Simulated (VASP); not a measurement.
Runs of VASP 6.6.1 on Nb. The structure is that of space group Im-3m (No. 229), or close to it. The cells are those of the table. 

```csv
task,cell,cutoff (eV),gap on the mesh (eV),pressure (GPa)
electric field gradients,"a = 2.828 Å, angles 109.5°, 1 atom",400,none,6.5
single point,"a = 2.866 Å, angles 109.5°, 1 atom",500,none,(a)
electric field gradients,"a = 2.904 Å, angles 109.5°, 1 atom",400,none,-7.0
electric field gradients,"a = 2.885 Å, angles 109.5°, 1 atom",400,none,-4.1
```

Alike in all rows: level PBE; potentials or basis VASP PAW PBE potentials, release 64 (Nb_sv); no spin polarisation; k mesh 16 × 16 × 16; smearing fermi-dirac 0.08 eV.

Problem. Estimate the missing entries.

Solution. (a) -0.4.

Caveats: the cell stands under tension (at least some runs); the cell stands under pressure (at least some runs).

A k mesh can miss the band edges, and the runs leave out spin-orbit coupling on Nb.

A gap of «none» marks levels without a gap at the run's occupations.

Cost: 4 timed runs behind this took 12 to 31 s of wall time each, on one MPI rank of Intel Xeon 8481C. Of these: PBE single point, 12 s. Launch command: `mpirun -np 1 vasp_std > vasp.out`. The hosts were shared, so the times are rough.
